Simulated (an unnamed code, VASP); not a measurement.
One calculation of ScTiF5, two programs

INCAR

```
SYSTEM = ScTiF5
PREC = Accurate
ENCUT = 600
EDIFF = 1E-6
ISMEAR = 0
SIGMA = 0.15
LREAL = .FALSE.
LASPH = .TRUE.
NELM = 150
ALGO = Normal
ISIF = 3
LWAVE = .FALSE.
LCHARG = .FALSE.
ISPIN = 2
MAGMOM = 0 1 0 0 0 0 0
LORBIT = 11
LMAXMIX = 4
GGA = PE
IBRION = 2
NSW = 36
EDIFFG = -0.08
```

File KPOINTS:

```
regular mesh
0
G
  3 3 2
  0 0 0
```

The input POSCAR:

```
ScTiF5
1.0
    3.7962781700      0.0000000000      0.0000000000
    0.0000000000      3.7962781700      0.0000000000
    0.0000000000      0.0000000000      6.0675723700
Sc Ti F
1 1 5
Direct
    0.0000000000      0.0000000000      0.0000000000
    0.0000000000      0.0000000000      0.5000000000
    0.5000000000      0.0000000000      0.6961625800
    0.0000000000      0.5000000000      0.6961625800
    0.5000000000      0.5000000000      0.0000000000
    0.0000000000      0.5000000000      0.3038374200
    0.5000000000      0.0000000000      0.3038374200
```

Input for the unnamed code:

```yaml
crystal:
  lattice:
    - [3.79627817, 0.0, 0.0]
    - [0.0, 3.79627817, 0.0]
    - [0.0, 0.0, 6.06757237]
  atoms:
    - { symbol: Sc, position: [0.0, 0.0, 0.0] }
    - { symbol: Ti, position: [0.0, 0.0, 0.5], spin: 1.0 }
    - { symbol: F, position: [0.5, 0.0, 0.69616258] }
    - { symbol: F, position: [0.0, 0.5, 0.69616258] }
    - { symbol: F, position: [0.5, 0.5, 0.0] }
    - { symbol: F, position: [0.0, 0.5, 0.30383742] }
    - { symbol: F, position: [0.5, 0.0, 0.30383742] }
basis:
  ecutwfc: 420
kpoints:
  mp_grid: { grid: [3, 3, 2] }
hamiltonian:
  xc: pbe
scf:
  occupations: { method: gaussian, width: 0.15 }
  lower_state_search: "off"
output:
  forces: true
  stress: true
  eigenvalues: true
  populations: true
magnetization:
  spin_polarized: true
relax:
  adjacent_minimum: "off"
  f_tol: 0.08
  max_steps: 16
  cell: { stress_tol: 0.8 }
```

Change from the starting cell: species swapped into the CeIn5Ir type (P4/mmm, No. 123).

Alike in both runs: task relaxation of cell and atoms; functional PBE; k mesh 3 × 3 × 2; occupations gaussian, width 0.15 eV; collinear spin.

|  | VASP | unnamed code |
| --- | --- | --- |
| version | VASP 6.6.1 | unnamed code |
| potentials or method | VASP PAW PBE potentials, release 64 (Sc_sv, Ti_sv, F), cutoff 600 eV | scalar-relativistic, plane waves, PAW |
| valence electrons in the cell | 58 | 58 |

|  | VASP | unnamed code | unnamed code less VASP |
| --- | --- | --- | --- |
| gap on the k mesh at the Fermi level, each at its own relaxed structure (eV) | none | none | - |
| net moment per atom (μB) | 0.18 | 0.18 | -0.002 |
| size of the moment on the site where the two differ most (μB) | 1.09 | 0.89 | -0.195 |
| relaxed volume (Å³/atom) | 10.55 | 10.60 | +0.045 |
| relaxed length of the cell vector where the two differ most in proportion (Å) | 6.123 | 6.174 | +0.0519 |

Site moments also hang on the region over which each program counts them. A gap of «none» marks a metal or a gap that the smearing closes.

The k mesh is coarse, so the values compare programs but aren't converged. Noted on VASP's run: the volume moved by over 15 %.

Time and hardware:

- unnamed code: 23 s of wall time on 1 thread of an Intel Xeon Platinum 8488C (Sapphire Rapids), started by `dft run input.yaml --threads 1 --pin off --max-ram 2560MiB --backend cpu --events-out ev --progress --plain --runs-dir out`.

Each time is that of a single run on a shared host, so it is rough. The unnamed code's time covers its whole relaxation, of 6 steps. The unnamed code was a development build.
